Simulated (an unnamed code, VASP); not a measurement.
**BP: VASP beside the unnamed code**

INCAR

```
ALGO = Normal
EDIFF = 1E-6
ENCUT = 500
GGA = PE
GGA_COMPAT = F
ISIF = 2
ISMEAR = 0
LASPH = T
LCHARG = T
LELF = T
LREAL = F
LVHAR = T
LWAVE = F
NBANDS = 11
NELM = 120
PREC = Accurate
SIGMA = 0.01
```

KPOINTS

```
k-points
0
Gamma
  5 5 5
```

The input POSCAR:

```
BP
1.0
    0.0000000000      2.2690000000      2.2690000000
    2.2690000000      0.0000000000      2.2690000000
    2.2690000000      2.2690000000      0.0000000000
B P
1 1
Direct
    0.0070462467      0.0170254037     -0.0264363856
    0.2475408292      0.2440580465      0.2592264511
```

Input for the unnamed code:

```yaml
crystal:
  lattice:
    - [0.0, 2.269, 2.269]
    - [2.269, 0.0, 2.269]
    - [2.269, 2.269, 0.0]
  atoms:
    - { symbol: B, position: [0.0070462467227130204, 0.017025403720342596, -0.026436385587046387] }
    - { symbol: P, position: [0.247540829243588, 0.2440580464870037, 0.2592264510636426] }
basis:
  ecutwfc: 476.19925930478996
  xc_grid: 1
kpoints:
  mp_grid:
    grid: [5, 5, 5]
hamiltonian:
  xc: pbe
scf:
  max_iter: 60
  occupations:
    method: fixed
output:
  forces: true
```

Alike in both runs: task single point; functional PBE; k mesh 5 × 5 × 5; no spin polarisation.

|  | VASP | unnamed code |
| --- | --- | --- |
| version | VASP 6.6.1 | unnamed code |
| potentials or method | VASP PAW PBE potentials, release 64 (B, P), cutoff 500 eV | plane waves, PAW |
| occupations | gaussian, width 0.01 eV | fixed |
| valence electrons in the cell | 8 | 8 |

VASP gave:

```
rms of the force components (eV/Å) : 1.236
```

**Question.** Which values does the unnamed code return?

**Answer.** rms of the force components (eV/Å): 1.241.

Atom by atom the forces differ by 0.005 eV/Å (rms over components).

The k mesh is coarse, so the values compare programs but aren't converged.
